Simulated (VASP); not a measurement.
Wanted: the native input for a VASP 6.6.1 run.

```
Task                   : single point
Functional             : PBE
Potentials or basis    : VASP PAW PBE potentials, release 64 (Nd, Be, F)
Cutoff                 : 600 eV
k mesh                 : 6 × 6 × 4
Occupations            : gaussian, width 0.1 eV
Spin                   : no spin polarisation
Dipole correction      : no
Further INCAR settings : ALGO = Normal; EDIFF = 1e-06; NBANDS = 23
```

The structure of NdBeF2 lies in POSCAR:

```
NdBeF2
1.0
    4.4897820200      0.0000000000      0.0000000000
   -2.2448910100      3.8882652900      0.0000000000
    0.0000000000      0.0000000000      5.3432125000
Nd Be F
1 1 2
Direct
    0.0000000000      0.0000000000      0.0000000000
    0.0000000000      0.0000000000      0.5000000000
    0.0000000000      0.0000000000      0.7268827900
    0.0000000000      0.0000000000      0.2731172100
```

The cell was generated, and may not be a known phase.

One way to write it, as run:

INCAR

```
SYSTEM = NdBeF2
  PREC = Accurate
  ENCUT = 600
  EDIFF = 1E-6
  ISMEAR = 0
  SIGMA = 0.1
  LREAL = .FALSE.
  LASPH = .TRUE.
  NELM = 200
  ALGO = Normal
  ISIF = 2
  LWAVE = .FALSE.
  LCHARG = .TRUE.
  GGA = PE
  LELF = .TRUE.
  LVHAR = .TRUE.
  NBANDS = 23
  GGA_COMPAT = .FALSE.
  LMAXMIX = 6
```

KPOINTS

```
regular mesh
0
G
  6 6 4
  0 0 0
```

Potentials or basis: VASP PAW PBE potentials, release 64 (Nd, Be, F).

Run with:

```sh
$ cat potpaw_PBE.64/Nd/POTCAR potpaw_PBE.64/Be/POTCAR potpaw_PBE.64/F/POTCAR > POTCAR
$ mpirun -np 1 vasp_std > vasp.out
```

It gave:

```yaml
Pressure: 86.8 GPa
Largest_force: 27.401 eV/Å
Band_gap_on_the_k_mesh: zero (bands 15 and 16 overlap by 0.12 eV)
```

Caveat: the stress differs along the axes, from -6 to 273 GPa; spin-orbit coupling is left out, which moves the levels of the heavy elements; the run has no spin polarisation; semilocal functionals describe open f shells poorly, which spoils levels, moments and volumes; forces of over 1 eV/Å act on the atoms, so gaps and moduli don't describe the material at rest.

It took 3 min on 1 thread of Oxide Virtual Turin-like Processor, on a shared host, peak memory 0.24 GiB.
